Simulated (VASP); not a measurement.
# ZrS2 in VASP: single point with PBEsol

Aim: the single point of ZrS2 with PBEsol.

Program: VASP 6.6.1. These are calculated values, not measurements. Logs are shortened: lines on timing, memory, paths and dates and some standing lists are left out, and cuts for length are marked.

## 1. The cell of the first run

The cell holds a slab with vacuum, 12 atoms: a = 3.628 Å, b = 5.886 Å, c = 26.520 Å, α = 90.00°, β = 90.00°, γ = 90.00°.

## 2. Single point, PBEsol

Input file INCAR:

```
SYSTEM = ZrS2
PREC = Accurate
ENCUT = 520
EDIFF = 1E-6
ISMEAR = 0
SIGMA = 0.05
LREAL = .FALSE.
LASPH = .TRUE.
NELM = 100
ALGO = Normal
ISIF = 2
LWAVE = .FALSE.
LCHARG = .FALSE.
LDIPOL = .TRUE.
IDIPOL = 3
DIPOL = 0.5 0.5 0.500
GGA = PS
NBANDS = 60
```

Input file KPOINTS:

```
regular mesh
0
G
  7 5 1
  0 0 0
```

Input file POSCAR:

```
ZrS2
1.0
    3.6278318672      0.0000000000      0.0000000000
    0.0000000000      5.8856977680      0.0000000000
    0.0000000000      0.0000000000     26.5199133780
S Zr
8 4
Direct
    0.0000000000      0.2468154577      0.2828063536
    0.0000000000      0.7531845423      0.3617858614
    0.5000000000      0.2468154577      0.4012756153
    0.5000000000      0.7531845423      0.4802551231
    0.0000000000      0.2468154577      0.5197448769
    0.0000000000      0.7531845423      0.5987243847
    0.5000000000      0.2468154577      0.6382141386
    0.5000000000      0.7531845423      0.7171936464
    0.5000000000      0.0000000000      0.3222961075
    0.0000000000      0.0000000000      0.4407653692
    0.5000000000      0.0000000000      0.5592346308
    0.0000000000      0.0000000000      0.6777038925
```

Potentials or basis: VASP PAW PBE potentials, release 64 (S, Zr_sv).

On the command line:

```bash
> cat potpaw_PBE.64/S/POTCAR potpaw_PBE.64/Zr_sv/POTCAR > POTCAR
> mpirun -np 1 vasp_std > vasp.out
```

OUTCAR:

```text
SYSTEM = ZrS2
   PREC = Accurate
   ENCUT = 520
   EDIFF = 1E-6
   ISMEAR = 0
   LREAL = .FALSE.
   LASPH = .TRUE.
   NELM = 100
   ISIF = 2
   GGA = PS

 ion  position               nearest neighbor table
   1  0.000  0.247  0.283-   9 2.55   9 2.55
   2  0.000  0.753  0.362-   9 2.55   9 2.55  10 2.55
   3  0.500  0.247  0.401-  10 2.55  10 2.55   9 2.55
   4  0.500  0.753  0.480-  11 2.55  10 2.55  10 2.55
   5  0.000  0.247  0.520-  10 2.55  11 2.55  11 2.55
   6  0.000  0.753  0.599-  11 2.55  11 2.55  12 2.55
   7  0.500  0.247  0.638-  12 2.55  12 2.55  11 2.55
   8  0.500  0.753  0.717-  12 2.55  12 2.55
   9  0.500  0.000  0.322-   1 2.55   2 2.55   1 2.55   2 2.55   3 2.55  10 3.63  10 3.63
  10  0.000  0.000  0.441-   5 2.55   4 2.55   3 2.55   3 2.55   4 2.55   2 2.55  11 3.63  11 3.63
                             9 3.63   9 3.63
  11  0.500  0.000  0.559-   4 2.55   5 2.55   6 2.55   5 2.55   6 2.55   7 2.55  10 3.63  10 3.63
                            12 3.63  12 3.63
  12  0.000  0.000  0.678-   7 2.55   8 2.55   7 2.55   8 2.55   6 2.55  11 3.63  11 3.63

  LATTYP: Found a simple orthorhombic cell.
 ALAT       =     3.6278318672
 B/A-ratio  =     1.6223733578
 C/A-ratio  =     7.3101274670

  Lattice vectors:

 A1 = (   3.6278318672,   0.0000000000,   0.0000000000)
 A2 = (   0.0000000000,   5.8856977680,   0.0000000000)
 A3 = (   0.0000000000,   0.0000000000,  26.5199133780)

Analysis of symmetry for initial positions (statically):
=====================================================================
 Subroutine PRICEL returns:
 Original cell was already a primitive cell.

 Routine SETGRP: Setting up the symmetry group for a
 simple orthorhombic supercell.

 Subroutine GETGRP returns: Found  4 space group operations
 (whereof  2 operations were pure point group operations)
 out of a pool of  8 trial point group operations.

The static configuration has the point symmetry C_1h.
 The point group associated with its full space group is C_2h.

Analysis of symmetry for dynamics (positions and initial velocities):
=====================================================================
 Subroutine PRICEL returns:
 Original cell was already a primitive cell.

 Routine SETGRP: Setting up the symmetry group for a
 simple orthorhombic supercell.

 Subroutine GETGRP returns: Found  4 space group operations
 (whereof  2 operations were pure point group operations)
 out of a pool of  8 trial point group operations.

The dynamic configuration has the point symmetry C_1h.
 The point group associated with its full space group is C_2h.

 Subroutine INISYM returns: Found  4 space group operations
 (whereof  2 operations are pure point group operations),
 and found     1 'primitive' translations

----------------------------------------------------------------------------------------

                                     Primitive cell

  volume of cell :     566.2617

  direct lattice vectors                    reciprocal lattice vectors
     3.627831867  0.000000000  0.000000000     0.275646732  0.000000000  0.000000000
     0.000000000  5.885697768  0.000000000     0.000000000  0.169903389  0.000000000
     0.000000000  0.000000000 26.519913378     0.000000000  0.000000000  0.037707514

  length of vectors
     3.627831867  5.885697768 26.519913378     0.275646732  0.169903389  0.037707514

  position of ions in fractional coordinates (direct lattice)
     0.000000000  0.246815458  0.282806354
     0.000000000  0.753184542  0.361785861
     0.500000000  0.246815458  0.401275615
     0.500000000  0.753184542  0.480255123
     0.000000000  0.246815458  0.519744877
     0.000000000  0.753184542  0.598724385
     0.500000000  0.246815458  0.638214139
     0.500000000  0.753184542  0.717193646
     0.500000000  0.000000000  0.322296108
     0.000000000  0.000000000  0.440765369
     0.500000000  0.000000000  0.559234631
     0.000000000  0.000000000  0.677703892

  ion indices of the primitive-cell ions
   primitive index   ion index
                 1           1
                 2           2
                 3           3
                 4           4
                 5           5
[... 21 lines left out ...]
     0.000000000  0.000000000  0.037707514     0.000000000  0.000000000  1.000000000

  Length of vectors
     0.039378105  0.033980678  0.037707514

  Shift w.r.t. Gamma in fractional coordinates (k-lattice)
     0.000000000  0.000000000  0.000000000

 Subroutine IBZKPT returns following result:
 ===========================================

 Found     12 irreducible k-points:

 Following reciprocal coordinates:
            Coordinates               Weight
  0.000000  0.000000  0.000000      1.000000
  0.142857  0.000000  0.000000      2.000000
  0.285714  0.000000  0.000000      2.000000
  0.428571  0.000000  0.000000      2.000000
  0.000000  0.200000  0.000000      2.000000
  0.142857  0.200000  0.000000      4.000000
  0.285714  0.200000  0.000000      4.000000
  0.428571  0.200000  0.000000      4.000000
  0.000000  0.400000  0.000000      2.000000
  0.142857  0.400000  0.000000      4.000000
  0.285714  0.400000  0.000000      4.000000
  0.428571  0.400000  0.000000      4.000000
   k-points           NKPTS =     12   k-points in BZ     NKDIM =     12   number of bands    NBANDS=     60
   number of dos      NEDOS =    301   number of ions     NIONS =     12
   total plane-waves  NPLWV = 268800
   dimension x,y,z NGX =    28 NGY =   48 NGZ =  200
   dimension x,y,z NGXF=    56 NGYF=   96 NGZF=  400
   ions per type =               8   4
   NGX,Y,Z   is equivalent  to a cutoff of  12.83, 13.56, 12.54 a.u.
   NGXF,Y,Z  is equivalent  to a cutoff of  25.66, 27.12, 25.07 a.u.
 SYSTEM =  ZrS2
   PREC   = accura    normal or accurate (medium, high low for compatibility)
   ISTART =      0    job   : 0-new  1-cont  2-samecut
   ICHARG =      2    charge: 1-file 2-atom 10-const
   ISPIN  =      1    spin polarized calculation?
   LNONCOLLINEAR =      F non collinear calculations
   LSORBIT =      F    spin-orbit coupling
   LASPH  =      T    aspherical Exc in radial PAW
   ENCUT  =  520.0 eV  38.22 Ry    6.18 a.u.   6.75 10.94 49.31*2*pi/ulx,y,z
   NELM   =    100;   NELMIN=  2; NELMDL= -5     # of ELM steps
   EDIFF  = 0.1E-05   stopping-criterion for ELM
   LREAL  =      F    real-space projection
   EDIFFG = 0.1E-04   stopping-criterion for IOM
   NSW    =      0    number of steps for IOM
   IBRION =     -1    ionic relax: 0-MD 1-quasi-New 2-CG
   NFREE  =      0    steps in history (QN), initial steepest desc. (CG)
   ISIF   =      2    stress and relaxation
   ISYM   =      2    0-nonsym 1-usesym 2-fastsym
   POTIM  = 0.5000    time-step for ionic-motion
   TEBEG  =    0.0;   TEEND  =   0.0 temperature during run
   PSTRESS=    0.0 pullay stress
   NELECT =      96.0000    total number of electrons
   NUPDOWN=      -1.0000    fix difference up-down
   EMIN   =  10.00;   EMAX   =-10.00  energy-range for DOS
   EFERMI =   0.00;   METHOD = LEGACY
   ISMEAR =     0;   SIGMA  =   0.05  broadening in eV -4-tet -1-fermi 0-gaus
   EFERMI_NEDOS =   21; number of points for ismear=-14 and -15
   IALGO  =     38    algorithm
   IMIX   =      4    mixing-type and parameters
     AMIX     =   0.40;   BMIX     =  1.00
     AMIX_MAG =   1.60;   BMIX_MAG =  1.00
  volume/ion in A,a.u.               =      47.19       318.44
  Fermi-wavevector in a.u.,A,eV,Ry     =   0.906065  1.712215 11.169762  0.820954
  Thomas-Fermi vector in A             =   2.029708
   LORBIT       =      0    0 simple, 1 ext, 2 COOP (PROOUT), +10 PAW based schemes
   GGA     = PS    functional components
   LHFCALC =     F    Hartree Fock is set to
   AEXX    =    0.0000 exact exchange contribution
   IVDW    =     0    specifies the selected vdW correction
   LEPSILON=     F    determine dielectric tensor
   LRPA    =     F    only Hartree local field effects (RPA)
 non-spin polarized calculation
 Gauss-broadening in eV      SIGMA  =   0.05
  energy-cutoff  :      520.00
  volume of cell :      566.26
 maximum number of plane-waves:     15278
 NGX is ok and might be reduce to    28
   NGX = 13   NGY = 21   NGZ = 99

 number of electron      95.9999999 magnetization

 dipolmoment           0.000000      0.000000      0.000000 electrons x Angstroem

 Free energy of the ion-electron system (eV)
  ---------------------------------------------------
  ext. energy  EPLUGINS =         0.00000000
  ---------------------------------------------------
  free energy    TOTEN  =       -87.79188535 eV

  energy without entropy =      -87.79188535  energy(sigma->0) =      -87.79188535

 E-fermi :  -0.5766     XC(G=0):  -5.2135

 val. band max:       -0.8803127538   @ k =   0.0000   0.0000   0.0000
 cond. band min:       0.0409477037   @ k =   0.0000   0.4000   0.0000
 fundamental gap:      0.9212604575
 Fermi energy:        -0.5765886031

 k-point     1 :       0.0000    0.0000    0.0000
  band No.  band energies     occupation
      1     -49.7557      2.00000
      2     -49.7552      2.00000
      3     -49.7326      2.00000
      4     -49.7217      2.00000
      5     -27.9935      2.00000
      6     -27.9608      2.00000
[... 745 lines left out ...]
     59       2.6104      0.00000
     60       2.6497      0.00000

------------------------ aborting loop because EDIFF is reached ----------------------------------------

 vacuum level on the upper side and lower side of the slab       (xc-potential included)        -0.121        -0.121

  FORCE on cell =-STRESS in cart. coord.  units (eV):
  Direction    XX          YY          ZZ          XY          YZ          ZX
  --------------------------------------------------------------------------------------
  -------------------------------------------------------------------------------------
  Total       -5.3731422     -4.8651699     -3.5567186      0.0000000      0.3447374      0.0000000
  in kB      -15.2027344    -13.7654807    -10.0633570      0.0000000      0.9753977      0.0000000
  external PRESSURE =     -13.0105240 kB  Pullay stress =       0.0000000 kB

 VOLUME and BASIS-vectors are now :
 -----------------------------------------------------------------------------
  energy-cutoff  :      520.00
  volume of cell :      566.26
      direct lattice vectors                 reciprocal lattice vectors
     3.627831867  0.000000000  0.000000000     0.275646732  0.000000000  0.000000000
     0.000000000  5.885697768  0.000000000     0.000000000  0.169903389  0.000000000
     0.000000000  0.000000000 26.519913378     0.000000000  0.000000000  0.037707514

 POSITION                                       TOTAL-FORCE (eV/Angst)
 -----------------------------------------------------------------------------------
      0.00000      1.45268      7.50000         0.000000     -1.438722      0.480092
      0.00000      4.43302      9.59453         0.000000     -0.205287     -0.154882
      1.81392      1.45268     10.64179         0.000000     -0.281895     -0.432502
      1.81392      4.43302     12.73632         0.000000     -0.047839      0.112339
      0.00000      1.45268     13.78359         0.000000      0.047839     -0.112339
      0.00000      4.43302     15.87812         0.000000      0.281895      0.432502
      1.81392      1.45268     16.92538         0.000000      0.205287      0.154882
      1.81392      4.43302     19.01991         0.000000      1.438722     -0.480092
      1.81392      0.00000      8.54726         0.000000      2.073773      0.116755
      0.00000      0.00000     11.68906         0.000000     -0.090095      0.033465
      1.81392      0.00000     14.83085         0.000000      0.090095     -0.033465
      0.00000      0.00000     17.97265         0.000000     -2.073773     -0.116755
 -----------------------------------------------------------------------------------
    total drift:                                0.000000      0.000000      0.000000

  FREE ENERGIE OF THE ION-ELECTRON SYSTEM (eV)
  ---------------------------------------------------
  free  energy   TOTEN  =       -87.7918853466 eV

  energy  without entropy=      -87.7918853466  energy(sigma->0) =      -87.79188535

 vacuum level on the upper side and lower side of the slab         5.069         5.069
```

It took 14 min on 1 thread of Intel Xeon Platinum 8259CL at 2.50GHz (Skylake/Cascade Lake), shared host; peak memory 0.71 GiB.

Results:

* Free energy: -87.7919 eV
* Largest force: 2.077 eV/Å
* Band gap on the k mesh: 0.92 eV, indirect (the least direct gap lies 2.6 meV higher)

Forces on the atoms (eV/Å):
```
S    0.000 -1.439  0.480
S    0.000 -0.205 -0.155
S    0.000 -0.282 -0.433
S    0.000 -0.048  0.112
S    0.000  0.048 -0.112
S    0.000  0.282  0.433
S    0.000  0.205  0.155
S    0.000  1.439 -0.480
Zr   0.000  2.074  0.117
Zr   0.000 -0.090  0.033
Zr   0.000  0.090 -0.033
Zr   0.000 -2.074 -0.117
```

Caveat: the PAW data sets were made with another functional, which shifts forces and pressure a little.
